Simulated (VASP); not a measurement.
## Mg5ZnS6: single point with r2SCAN

Mg5ZnS6:

```
Mg Zn S
1.0
     6.95951    0.00000    0.00000
    -3.47976    6.02711    0.00000
     0.00000    0.00000    6.46989
Mg Zn S
5 1 6
Direct
  0.00000 0.66983 0.00241
  0.66983 0.00000 0.00241
  0.33017 0.33017 0.00241
  0.33333 0.66667 0.50294
  0.66667 0.33333 0.50294
  0.00000 0.00000 0.50421
  0.00000 0.67689 0.38467
  0.67689 0.00000 0.38467
  0.32311 0.32311 0.38467
  0.33333 0.66667 0.88427
  0.00000 0.00000 0.87012
  0.66667 0.33333 0.88427
```

| Item | Value |
| --- | --- |
| Program | VASP 6.6.1 |
| Task | single point |
| Functional | r2SCAN |
| Potentials or basis | VASP PAW PBE potentials, release 64 (Mg, Zn, S) |
| Cutoff | 520 eV |
| k mesh | 6 × 6 × 4 |
| Occupations | gaussian, width 0.02 eV |
| Spin | no spin polarisation |

```json
{
 "Pressure": "-1.4 GPa",
 "Largest force": "0.030 eV/Å",
 "Band gap on the k mesh": "3.77 eV"
}
```

Forces on the atoms (eV/Å):
```
Mg  -0.001  0.001 -0.005
Mg   0.001  0.000 -0.005
Mg  -0.001 -0.001 -0.005
Mg   0.000  0.000  0.006
Mg   0.000  0.000  0.006
Zn   0.000  0.000 -0.007
S   -0.014  0.025  0.009
S    0.029  0.000  0.009
S   -0.014 -0.025  0.009
S    0.000  0.000  0.001
S    0.000  0.000 -0.017
S    0.000  0.000  0.001
```

Stress tensor (GPa, compression positive):
```
-1.46  0.00  0.00
 0.00 -1.46  0.00
 0.00  0.00 -1.39
```

Levels at points of the mesh, in eV from the valence-band top:
```tsv
k point	band 25	band 26	band 27	band 28	band 29	band 30	band 31	band 32	band 33	band 34
(0.00, 0.00, 0.00)	-0.58	-0.58	-0.06	-0.06	0.00	3.77	5.05	5.17	5.17	7.27
(0.50, 0.00, 0.00)	-0.66	-0.50	-0.47	-0.44	-0.32	4.94	5.60	5.66	6.00	6.14
(0.00, 0.00, 0.50)	-0.63	-0.43	-0.43	-0.23	-0.23	4.89	5.49	5.79	6.33	6.33
(0.50, 0.00, 0.50)	-0.87	-0.81	-0.75	-0.75	-0.65	4.77	5.07	5.65	5.95	6.04
```

It took 10 min on 1 thread of Oxide Virtual Turin-like Processor (shared host), peak memory 0.51 GiB.

Caveat: the PAW data sets were made with another functional, which shifts forces and pressure a little. A k mesh can miss the band edges.
